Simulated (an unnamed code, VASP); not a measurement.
BaTiO3: VASP beside the unnamed code

```
Ba Ti O
1.0
     4.01925    0.00000    0.00000
     0.00000    4.01925    0.00000
     0.00000    0.00000    3.97906
Ba Ti O
1 1 3
Direct
  0.50000 0.50000 0.50000
  0.00000 0.00000 0.00000
  0.50000 0.00000 0.00000
  0.00000 0.50000 0.00000
  0.00000 0.00000 0.50000
```

Change from the starting cell: strain along c alone, the other axes held, atoms relaxed: -1.0 %.

Alike in both runs: task single point; functional PBE; k mesh 8 × 8 × 8; occupations gaussian, width 0.02 eV; no spin polarisation.

```csv
,VASP,unnamed code
version,VASP 6.6.1,unnamed code
potentials or method,"VASP PAW PBE potentials, release 64 (Ba_sv, Ti_sv, O)","scalar-relativistic, plane waves, PAW"
plane-wave cutoff (eV),520,420
valence electrons in the cell,40,40
```

```csv
,VASP,unnamed code,unnamed code less VASP
gap on the k mesh at the Fermi level (eV),1.72,1.79,+0.064
least direct gap on the mesh (eV),1.87,1.90,+0.026
pressure (GPa),3.4,1.7,-1.75
"traceless stress, the component that is largest in VASP (GPa)",1.32,1.28,-0.044
```

Neither program's run includes spin-orbit coupling.

Run times:

- unnamed code: 6 s of wall time on 1 thread of an Arm Neoverse V2, started by `dft run input.yaml --threads 1 --pin off --max-ram 2560MiB --backend cpu --events-out ev --progress --plain --runs-dir out`.

Each run was timed once on a shared host, so it is rough. A run may also have computed things that aren't shown. The unnamed code was a development build. These times show the scale of the cost.
